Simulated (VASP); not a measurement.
Wanted: the native input for a VASP 6.6.1 run.

```yaml
Task: single point
Functional: PBE
Potentials_or_basis: VASP PAW PBE potentials, release 64 (Zr_sv)
Cutoff: 520 eV
k_mesh: 13 × 13 × 13
Occupations: fermi-dirac, width 0.05 eV
Spin: no spin polarisation
Dipole_correction: no
Further_INCAR_settings: ALGO = Normal; EDIFF = 1e-06; NBANDS = 12
```

The structure of Zr lies in POSCAR:

```
Zr
1.0
    2.8959980644      0.0000000000      0.0000000000
    0.0000000000      2.8959980644      0.0000000000
    0.0000000000      0.0000000000      2.8959980644
Zr
1
Direct
    0.0000000000      0.0000000000      0.0000000000
```

This cell differs from its parent crystal: volume scaled by 0.975.

One way to write it, as run:

INCAR

```
  PREC = Accurate
  ENCUT = 520
  EDIFF = 1E-6
  ISMEAR = -1
  SIGMA = 0.05
  LREAL = F
  LASPH = T
  NELM = 100
  ALGO = Normal
  ISIF = 2
  LWAVE = F
  LCHARG = F
  GGA = PE
  NBANDS = 12
```

KPOINTS

```
Automatic mesh
0
Gamma
  13 13 13
```

Potentials or basis: VASP PAW PBE potentials, release 64 (Zr_sv).

The run is started by

```bash
$ cat potpaw_PBE.64/Zr_sv/POTCAR > POTCAR
$ mpirun -np 1 vasp_std > vasp.out
```

It gave:

```
Pressure               : 1.9 GPa
Band gap on the k mesh : zero (band 6 reaches 8.94 eV, above the bottom of band 7 at 6.50 eV)
```

Wall time 15 s on 1 thread of AMD EPYC 7R13 Processor (Zen 3), on a shared host, peak memory 0.12 GiB.
